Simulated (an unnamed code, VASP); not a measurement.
Two plane-wave programs on InGaN2

```
Ga In N
1.0
     1.57953    0.96830    5.52353
    -1.57953    0.96830    5.52353
     0.00000   -1.93660    5.52353
Ga In N
1 1 2
Cartesian
  1.5795 0.9635 5.5009
  0.0000 0.0462 8.2523
  0.0000 -0.0333 6.1143
  0.0000 -0.0081 14.6546
```

Change from the starting cell: uniaxial_x strain -5.8%.

Alike in both runs: task single point; functional PBE; k mesh 8 × 8 × 8; occupations fermi-dirac, width 0.02 eV; no spin polarisation.

|  | VASP | unnamed code |
| --- | --- | --- |
| version | VASP 6.6.1 | unnamed code |
| potentials or method | VASP PAW PBE potentials, release 64 (Ga_d, In_d, N) | plane waves, PAW |
| plane-wave cutoff (eV) | 600 | 420 |
| valence electrons in the cell | 36 | 36 |

|  | VASP | unnamed code | unnamed code less VASP |
| --- | --- | --- | --- |
| pressure (GPa) | 15.3 | 15.3 | -0.05 |
| traceless stress, the component that is largest in VASP (GPa) | 7.29 | 7.22 | -0.069 |
| rms of the force components (eV/Å) | 0.036 | 0.044 | +0.0081 |

Atom by atom the forces differ by 0.012 eV/Å (rms over components). With one functional, cell and mesh, what is left measures potentials, basis and numerics.
